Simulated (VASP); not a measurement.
## Cs: single point with PBEsol

Crystal: Cs.

```xyz
1
Lattice="4.6212 0.0000 0.0000 0.0000 4.6212 0.0000 0.0000 0.0000 4.6212" Properties=species:S:1:pos:R:3 pbc="T T T"
Cs    0.0000    0.0000    0.0000
```

This isn't the form of Cs at room conditions, which is bcc.

```json
{
  "Program": "VASP 6.6.1",
  "Task": "single point",
  "Functional": "PBEsol",
  "Potentials or basis": "VASP PAW PBE potentials, release 64 (Cs_sv)",
  "Cutoff": "500 eV",
  "k mesh": "4 × 4 × 4",
  "Occupations": "methfessel-paxton, width 0.1 eV",
  "Spin": "no spin polarisation"
}
```

| Property | Result |
| --- | --- |
| Pressure | 0.3 GPa |
| Band gap on the k mesh | zero (an odd number of electrons rules out a gap without spin polarisation) |

Levels at points of the mesh, in eV from the Fermi level:
```
           k point  band 3  band 4  band 5  band 6  band 7  band 8
(0.00, 0.00, 0.00)  -10.70  -10.70   -1.92    1.16    1.16    4.80
(0.50, 0.00, 0.00)  -10.67  -10.67   -0.29    0.48    1.66    3.00
(0.50, 0.50, 0.00)  -11.00  -10.64   -0.02    1.23    2.40    2.40
(0.50, 0.50, 0.50)  -10.95  -10.95    0.85    0.85    0.85    3.05
```

It took 12 s on 1 thread of AMD EPYC 7R43 64-Core Processor (Zen 3), on a shared host, peak memory 0.16 GiB.

Caveat: the PAW data sets were made with another functional, which shifts forces and pressure a little; spin-orbit coupling is left out, which moves the levels of the heavy elements.
